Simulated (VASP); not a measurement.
Write the native input for VASP 6.6.1 that does the following.

| Property | Result |
| --- | --- |
| Task | single point |
| Functional | PBE |
| Potentials or basis | VASP PAW PBE potentials, release 64 (Si, Mo_sv) |
| Cutoff | 520 eV |
| k mesh | 6 × 6 × 4 |
| Occupations | gaussian, width 0.2 eV |
| Spin | no spin polarisation |
| Dipole correction | no |
| Further INCAR settings | ALGO = Fast; EDIFF = 1e-07; NBANDS = 48 |

The structure of Si2Mo5 lies in POSCAR:

```
Si2Mo5
1.0
    2.4945646336     -4.1982641489      0.0002450530
    2.4957260482      4.1989525590      0.0001891349
   -0.0000859525     -0.0000380227      4.9712170930
Si Mo
2 5
Direct
   -0.0000224832      0.4999588907     -0.0001775223
    0.4999448455     -0.0000401989      0.0002153075
    0.9999950511      0.0000693155      0.7421416700
    0.9999901301     -0.0000448228      0.2578516427
    0.4999724433      0.4999490709     -0.0000401840
    0.3276842953      0.6723050575      0.4999716980
    0.6724357178      0.3278026871      0.5000373880
```

These files were run (other wordings do the same):

INCAR

```
SYSTEM = Si2Mo5
ALGO = Fast
EDIFF = 1E-7
ENCUT = 520
GGA = PE
ISIF = 2
ISMEAR = 0
LASPH = .TRUE.
LCHARG = .TRUE.
LELF = .TRUE.
LREAL = .FALSE.
LVHAR = .TRUE.
LWAVE = .FALSE.
NBANDS = 48
NELM = 100
PREC = Accurate
SIGMA = 0.2
```

KPOINTS

```
k-points
0
G
  6 6 4
  0 0 0
```

Potentials or basis: VASP PAW PBE potentials, release 64 (Si, Mo_sv).

The run is started by

```console
$ cat potpaw_PBE.64/Si/POTCAR potpaw_PBE.64/Mo_sv/POTCAR > POTCAR
$ mpirun -np 1 vasp_std > vasp.out
```

It gave:

| Property | Result |
| --- | --- |
| Pressure | 0.3 GPa |
| Largest force | 0.023 eV/Å |
| Band gap on the k mesh | zero (bands 39 and 40 overlap by 0.96 eV) |

Run time: 4 min on 1 thread of AMD EPYC 9R45 96-Core Processor (Zen 5), with other jobs on the host, peak memory 0.38 GiB.
